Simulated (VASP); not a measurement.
# Cu (Fm-3m) in VASP: notebook, part 2 of 2

VASP 6.6.1. Earlier steps stand in the parts before.

**4. Single point, PBE**

INCAR

```
ALGO     = Normal         # electronic algorithm
EDIFF    = 1E-6           # SCF threshold, eV
ENCUT    = 600            # plane-wave cutoff, eV
GGA      = PE             # functional
GGA_COMPAT= False        
ISIF     = 2              # what is computed and relaxed
ISMEAR   = 0              # smearing method
LASPH    = True           # aspherical terms in the spheres
LCHARG   = False          # write CHGCAR
LREAL    = False          # projectors in reciprocal space
LWAVE    = False          # write WAVECAR
NBANDS   = 12             # bands
NELM     = 120            # most SCF steps
PREC     = Accurate       # precision mode
SIGMA    = 0.1            # smearing width, eV
```

KPOINTS

```
k-points
0
Gamma
  14 14 14
```

POSCAR

```
Cu
1.0
    0.0000000000      1.7909550000      1.7909550000
    1.7909550000      0.0000000000      1.7909550000
    1.7909550000      1.7909550000      0.0000000000
Cu
1
Direct
    0.0000000000      0.0000000000      0.0000000000
```

Potentials or basis: VASP PAW PBE potentials, release 64 (Cu).

Run with:

```sh
cat potpaw_PBE.64/Cu/POTCAR > POTCAR
mpirun -np 1 vasp_std > vasp.out
```

OUTCAR:

```text
EDIFF = 1E-6
   ENCUT = 600
   GGA = PE
   ISIF = 2
   ISMEAR = 0
   LASPH = True
   LREAL = False
   NELM = 120
   PREC = Accurate

 ion  position               nearest neighbor table
   1  0.000  0.000  0.000-

  LATTYP: Found a face centered cubic cell.
 ALAT       =     3.5819100000

  Lattice vectors:

 A1 = (   0.0000000000,   1.7909550000,   1.7909550000)
 A2 = (   1.7909550000,   0.0000000000,   1.7909550000)
 A3 = (   1.7909550000,   1.7909550000,   0.0000000000)

Analysis of symmetry for initial positions (statically):
=====================================================================
 Subroutine PRICEL returns:
 Original cell was already a primitive cell.

 Routine SETGRP: Setting up the symmetry group for a
 face centered cubic supercell.

 Subroutine GETGRP returns: Found 48 space group operations
 (whereof 48 operations were pure point group operations)
 out of a pool of 48 trial point group operations.

The static configuration has the point symmetry O_h .

Analysis of symmetry for dynamics (positions and initial velocities):
=====================================================================
 Subroutine PRICEL returns:
 Original cell was already a primitive cell.

 Routine SETGRP: Setting up the symmetry group for a
 face centered cubic supercell.

 Subroutine GETGRP returns: Found 48 space group operations
 (whereof 48 operations were pure point group operations)
 out of a pool of 48 trial point group operations.

The dynamic configuration has the point symmetry O_h .

 Subroutine INISYM returns: Found 48 space group operations
 (whereof 48 operations are pure point group operations),
 and found     1 'primitive' translations

----------------------------------------------------------------------------------------

                                     Primitive cell

  volume of cell :      11.4890

  direct lattice vectors                    reciprocal lattice vectors
[... 111 lines left out ...]
   LHFCALC =     F    Hartree Fock is set to
   AEXX    =    0.0000 exact exchange contribution
   IVDW    =     0    specifies the selected vdW correction
   LEPSILON=     F    determine dielectric tensor
   LRPA    =     F    only Hartree local field effects (RPA)
 non-spin polarized calculation
 Gauss-broadening in eV      SIGMA  =   0.10
  energy-cutoff  :      600.00
  volume of cell :       11.49
 maximum number of plane-waves:       393
   NGX = 11   NGY = 11   NGZ = 11

 number of electron      11.0000011 magnetization

 Free energy of the ion-electron system (eV)
  ---------------------------------------------------
  ext. energy  EPLUGINS =         0.00000000
  ---------------------------------------------------
  free energy    TOTEN  =        -3.71811810 eV

  energy without entropy =       -3.71672500  energy(sigma->0) =       -3.71742155

 E-fermi :   7.8989     XC(G=0): -12.8865

 val. band max:        7.8218565210   @ k =   0.5000   0.2857   0.1429
 cond. band min:       7.9523529969   @ k =   0.5000   0.2143   0.0714
 fundamental gap:      0.1304964759
 Fermi energy:         7.8989331168

 k-point     1 :       0.0000    0.0000    0.0000
  band No.  band energies     occupation
      1      -1.6308      2.00000
      2       4.8224      2.00000
      3       4.8224      2.00000
      4       4.8224      2.00000
      5       5.6807      2.00000
      6       5.6807      2.00000
      7      30.7469      0.00000
      8      33.6076      0.00000
      9      33.6076      0.00000
     10      33.6076      0.00000
     11      36.1254      0.00000
     12      36.1254      0.00000
[... 331 lines left out ...]
 k-point    24 :       0.2857    0.1429    0.0000
  band No.  band energies     occupation
      1       0.9343      2.00000
      2       4.2838      2.00000
      3       4.9771      2.00000
      4       5.2137      2.00000
      5       5.7056      2.00000
      6       5.9700      2.00000
      7      21.7064      0.00000
      8      27.0129      0.00000
      9      28.3176      0.00000
     10      30.2675      0.00000
     11      34.8916      0.00000
     12      39.6208      0.00000

 [... further k-points ...]

------------------------ aborting loop because EDIFF is reached ----------------------------------------

  FORCE on cell =-STRESS in cart. coord.  units (eV):
  Direction    XX          YY          ZZ          XY          YZ          ZX
  --------------------------------------------------------------------------------------
  -------------------------------------------------------------------------------------
  Total        0.4925972      0.4925972      0.4925972      0.0000000     -0.0000000      0.0000000
  in kB       68.6939569     68.6939569     68.6939569      0.0000000     -0.0000000      0.0000000
  external PRESSURE =      68.6939569 kB  Pullay stress =       0.0000000 kB

 VOLUME and BASIS-vectors are now :
 -----------------------------------------------------------------------------
  energy-cutoff  :      600.00
  volume of cell :       11.49
      direct lattice vectors                 reciprocal lattice vectors
     0.000000000  1.790955000  1.790955000    -0.279180661  0.279180661  0.279180661
     1.790955000  0.000000000  1.790955000     0.279180661 -0.279180661  0.279180661
     1.790955000  1.790955000  0.000000000     0.279180661  0.279180661 -0.279180661

 POSITION                                       TOTAL-FORCE (eV/Angst)
 -----------------------------------------------------------------------------------
      0.00000      0.00000      0.00000        -0.000000     -0.000000      0.000000
 -----------------------------------------------------------------------------------
    total drift:                                0.000000      0.000000      0.000000

  FREE ENERGIE OF THE ION-ELECTRON SYSTEM (eV)
  ---------------------------------------------------
  free  energy   TOTEN  =        -3.7181180966 eV

  energy  without entropy=       -3.7167249987  energy(sigma->0) =       -3.71742155
```

stdout:

```text
POSCAR found type information on POSCAR Cu
 POSCAR found :  1 types and       1 ions
 scaLAPACK will be used
 LDA part: xc-table for (Slater+PW92), standard interpolation
 POSCAR, INCAR and KPOINTS ok, starting setup
 FFT: planning ... GRIDC
 FFT: planning ... GRID_SOFT
 FFT: planning ... GRID
 WAVECAR not read
 entering main loop
```

Run time: 12 s. Hardware: 1 thread of Intel Xeon 8481C, shared host; peak memory 0.13 GiB.

Results:

```yaml
Free_energy: -3.7181 eV
Pressure: 6.9 GPa
Band_gap_on_the_k_mesh: zero (an odd number of electrons rules out a gap without spin polarisation)
```

Levels at points of the mesh, in eV from the Fermi level:
```tsv
k point	band 4	band 5	band 6	band 7	band 8	band 9
(0.00, 0.00, 0.00)	-3.08	-2.22	-2.22	22.85	25.71	25.71
(0.50, 0.00, 0.00)	-1.63	-1.63	-1.05	3.93	21.33	22.54
(0.50, 0.50, 0.00)	-1.48	-1.48	1.51	7.34	13.33	13.33
```

Caveat: the cell stands under pressure.

**5. Overview**

```csv
k mesh,gap on the mesh (eV),pressure (GPa)
26 × 26 × 26,none,6.8
20 × 20 × 20,none,6.8
14 × 14 × 14,none,6.9
```

Alike in all rows: task single point; level PBE; potentials or basis VASP PAW PBE potentials, release 64 (Cu); no spin polarisation; cell as given; cutoff (eV) 600; smearing gaussian 0.1 eV.

Caveats: the cell stands under pressure.

Absolute energies hang on the potentials; compare differences alone.

The gap in the log of VASP goes by the Fermi energy; the results here count the filled bands.